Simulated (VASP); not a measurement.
A run of VASP 6.6.1 is set up as follows.

File POSCAR:

```
Sr2MnBr2O2
1.0
    0.0000000000      4.0070673300      0.0000000000
    4.0070673300      0.0000000000      0.0000000000
    2.0035331600      2.0035331600     -8.6024926200
Sr Mn O Br
2 1 2 2
Direct
    0.3950000000      0.3950000000      0.2100000000
    0.6050000000      0.6050000000      0.7900000000
    0.0000000000      0.0000000000      0.0000000000
    0.5000000000      0.0000000000      0.0000000000
    0.0000000000      0.5000000000      0.0000000000
    0.1470000000      0.1470000000      0.7060000000
    0.8530000000      0.8530000000      0.2940000000
```

The input INCAR.step1:

```
SYSTEM = Sr2MnBr2O2
PREC = Accurate ; ENCUT = 520
ISMEAR = -5 ; SIGMA = 0.0131
LREAL = .False. ; LASPH = .True.
NELM = 150 ; LMAXMIX = 4
LDAU = .True. ; LDAUTYPE = 2
LDAUL = -1 2 -1 -1 ; LDAUU = 0 4.43 0 0
LDAUJ = 0 0 0 0 ; NBANDS = 38
GGA = PE ; ALGO = Normal
EDIFF = 1E-4 ; LWAVE = .True.
LCHARG = .False. ; ISYM = 0
```

File INCAR.step2:

```
SYSTEM = Sr2MnBr2O2
PREC = Accurate ; ENCUT = 520
EDIFF = 1E-7 ; ISMEAR = -1
SIGMA = 0.0131 ; LREAL = .False.
LASPH = .True. ; NELM = 150
ALGO = Normal ; ISIF = 2
LWAVE = .False. ; LCHARG = .False.
LMAXMIX = 4 ; LDAU = .True.
LDAUTYPE = 2 ; LDAUL = -1 2 -1 -1
LDAUU = 0 4.43 0 0 ; LDAUJ = 0 0 0 0
LDAUPRINT = 1 ; METAGGA = R2SCAN
LMIXTAU = .True. ; LORBIT = 10
NBANDS = 38 ; ISTART = 1
ISYM = 0
```

File KPOINTS:

```
Automatic mesh
0
Gamma
  5 5 2
  0 0 0
```

Potentials or basis: VASP PAW PBE potentials, release 64 (Sr_sv, Mn_pv, O, Br).

The run is started by

```console
$ cat potpaw_PBE.64/Sr_sv/POTCAR potpaw_PBE.64/Mn_pv/POTCAR potpaw_PBE.64/O/POTCAR potpaw_PBE.64/Br/POTCAR > POTCAR
$ cp INCAR.step1 INCAR
$ mpirun -np 1 vasp_std > vasp.out
$ cp INCAR.step2 INCAR
$ mpirun -np 1 vasp_std > vasp.out
```

**Question.** What does it give for the band gap on the k mesh?

**Answer.** Zero (an odd number of electrons rules out a gap without spin polarisation).

**Question.** What does it give for the largest force?

**Answer.** 2.676 eV/Å.

Eigenvalues of the final occupation matrices:
| site | spin | trace | eigenvalues |
| --- | --- | --- | --- |
| site 3 d | 1 | 2.60 | 0.09 0.19 0.50 0.91 0.91 |
| site 3 d | 2 | 2.60 | 0.09 0.19 0.50 0.91 0.91 |

Caveat: the k points lie up to 0.37 Å⁻¹ apart, too coarse for converged energies and pressures of a metal; the PAW data sets were made with another functional, which shifts forces and pressure a little; an odd number of electrons without spin polarisation forces a metal; a magnetic or distorted state may lie lower; the run has no spin polarisation; U without spin polarisation on a metal has little footing. Spin polarisation is off, so any magnetic state and its effect on volume and gap are missing.

Timing: the r2SCAN+U single point behind this (7 atoms in its input) needed 9.6 min (wall time) on one MPI rank of Intel Xeon Platinum 8259CL (Skylake/Cascade Lake). The host was shared, so the time is rough.
